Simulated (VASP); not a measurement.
**Ti5Si2S: single point with PBE**

Ti5Si2S:

```xyz
8
Lattice="-3.6296 3.6296 2.6319 3.6296 -3.6296 2.6319 3.6296 3.6296 -2.6319" Properties=species:S:1:pos:R:3 pbc="T T T"
Ti    1.6331    1.6331    0.0000
Ti    1.9964    1.9964    2.6319
Ti    1.9964   -1.9964    2.6319
Ti   -1.9964    1.9964    2.6319
Ti    0.0000    0.0000    2.6319
Si    0.0000    3.6296    0.0000
Si    3.6296    0.0000    0.0000
S     0.0000    0.0000    0.0000
```

The cell was generated, and may not be a known phase.

```json
{
 "Program": "VASP 6.6.1",
 "Task": "single point",
 "Functional": "PBE",
 "Potentials or basis": "VASP PAW PBE potentials, release 64 (Ti_sv, Si, S)",
 "Cutoff": "520 eV",
 "k mesh": "3 × 3 × 3",
 "Occupations": "gaussian, width 0.15 eV",
 "Spin": "collinear spin",
 "Starting moments": "[1.0, 1.0, 1.0, 1.0, 1.0, 0.0, 0.0, 0.0] μB",
 "Dipole correction": "no",
 "Further INCAR settings": "ALGO = Normal; EDIFF = 1e-07; NBANDS = 51"
}
```

- Pressure: 0.0 GPa
- Largest force: 0.033 eV/Å
- Band gap on the k mesh: zero (filled and empty bands overlap)
- Net moment: 0.00 μB per cell
- Valence electrons inside the program's atomic spheres: Ti 10.34, 10.19 (each value once); Si 1.65; S 3.81

Forces in eV/Å, atoms in the order of the input:
```
Ti   0.024  0.024  0.000
Ti  -0.024 -0.024  0.000
Ti  -0.024  0.024  0.000
Ti   0.024 -0.024  0.000
Ti   0.000  0.000  0.000
Si   0.000  0.000  0.000
Si   0.000  0.000  0.000
S    0.000  0.000  0.000
```

Stress tensor (GPa, compression positive):
```
 0.16  0.00  0.00
 0.00  0.16  0.00
 0.00  0.00 -0.33
```

Levels at points of the mesh, in eV from the Fermi level:
Spin up:
```
           k point  band 34  band 35  band 36  band 37  band 38  band 39  band 40  band 41
(0.00, 0.00, 0.00)    -1.37    -0.40    -0.40    -0.36    -0.23     0.39     0.52     1.12
```
Spin down:
| k point | band 33 | band 34 | band 35 | band 36 | band 37 | band 38 | band 39 | band 40 | band 41 | band 42 |
| --- | --- | --- | --- | --- | --- | --- | --- | --- | --- | --- |
| (0.00, 0.00, 0.00) | -1.37 | -1.37 | -0.40 | -0.40 | -0.36 | -0.23 | 0.39 | 0.52 | 1.12 | 1.19 |

Run time: 2.1 min on 1 thread of Intel(R) Xeon(R) 6975P-C (Granite Rapids), on a shared host, peak memory 0.42 GiB.

Caveat: the k points lie up to 0.49 Å⁻¹ apart, too coarse for converged energies and pressures of a metal.
